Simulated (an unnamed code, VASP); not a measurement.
# ZrH2: VASP beside the unnamed code

```
Zr H
1.0
     0.00000    2.40923    2.40923
     2.40923    0.00000    2.40923
     2.40923    2.40923    0.00000
Zr H
1 2
Direct
  0.00908 0.98906 0.99381
  0.24951 0.25506 0.25032
  0.75775 0.74957 0.73269
```

Change from the starting cell: atoms moved at random, drawn with an rms of 0.05 Å.

Alike in both runs: task single point; functional PBEsol; k mesh 10 × 10 × 10; occupations fermi-dirac, width 0.05 eV; no spin polarisation.

|  | VASP | unnamed code |
| --- | --- | --- |
| version | VASP 6.6.1 | unnamed code |
| potentials or method | VASP PAW PBE potentials, release 64 (Zr_sv, H) | unnamed-code PAW |
| plane-wave cutoff (eV) | 520 | 420 |
| valence electrons in the cell | 14 | 14 |

|  | VASP | unnamed code | unnamed code less VASP |
| --- | --- | --- | --- |
| gap on the k mesh at the Fermi level (eV) | none | none | - |
| pressure (GPa) | -4.5 | -4.5 | -0.03 |
| traceless stress, the component that is largest in VASP (GPa) | -1.22 | -1.22 | +0.004 |
| rms of the force components (eV/Å) | 0.143 | 0.143 | -0.0003 |

VASP's potentials were made for PBE, not for PBEsol. Atom by atom the forces differ by 0.000 eV/Å (rms over components). A gap of «none» marks a metal or a gap that the smearing closes.

How long it took:

|  | VASP | unnamed code |
| --- | --- | --- |
| wall time | not given | 5.2 s |
| run on | 1 core | 2 threads |
| processor | AMD EPYC 7R13 | Arm Neoverse V2 |
| launch command | `mpirun -np 1 vasp_std > vasp.out` | `dft run input.yaml --threads 2 --pin off --max-ram 5632MiB --backend cpu --events-out ev --progress --plain --runs-dir out` |

Each time is that of a single run on a host shared with other jobs, which can slow it. A run may also have computed things that aren't shown. The unnamed code was a development build. These times show the scale of the cost.
